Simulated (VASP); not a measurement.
Write the native input for VASP 6.6.1 that does the following.

- Task: single point
- Functional: PBE
- Potentials or basis: VASP PAW PBE potentials, release 64 (Mg, Re)
- Cutoff: 600 eV
- k mesh: 8 × 6 × 4
- Occupations: gaussian, width 0.2 eV
- Spin: no spin polarisation
- Dipole correction: no
- Further INCAR settings: ALGO = Normal; EDIFF = 1e-06; NBANDS = 12

The structure of MgRe lies in POSCAR:

```
MgRe
1.0
    2.6941219949      0.0000000000      0.0000000000
    0.0000000000      2.6171375819      0.0000000000
    0.0000000000      0.0000000000      4.8731673802
Mg Re
1 1
Direct
    0.5000000000      0.0000000000      0.5000000000
    0.0000000000      0.0000000000      0.0000000000
```

The cell was generated, and may not be a known phase.

One way to write it, as run:

INCAR

```
SYSTEM = MgRe
PREC = Accurate
ENCUT = 600
EDIFF = 1E-6
ISMEAR = 0
SIGMA = 0.2
LREAL = .FALSE.
LASPH = .TRUE.
NELM = 120
ALGO = Normal
ISIF = 2
LWAVE = .FALSE.
LCHARG = .FALSE.
GGA = PE
NBANDS = 12
GGA_COMPAT = .FALSE.
```

KPOINTS

```
regular mesh
0
G
  8 6 4
  0 0 0
```

Potentials or basis: VASP PAW PBE potentials, release 64 (Mg, Re).

The run is started by

```console
$ cat potpaw_PBE.64/Mg/POTCAR potpaw_PBE.64/Re/POTCAR > POTCAR
$ mpirun -np 1 vasp_std > vasp.out
```

It gave:

```json
{"Pressure": "-0.5 GPa", "Band gap on the k mesh": "zero (an odd number of electrons rules out a gap without spin polarisation)"}
```

Caveat: the k points lie up to 0.40 Å⁻¹ apart, too coarse for converged energies and pressures of a metal; spin-orbit coupling is left out, which moves the levels of the heavy elements.

Wall time 19 s on 1 thread of Intel Xeon 8481C, with other jobs on the host, peak memory 0.19 GiB.
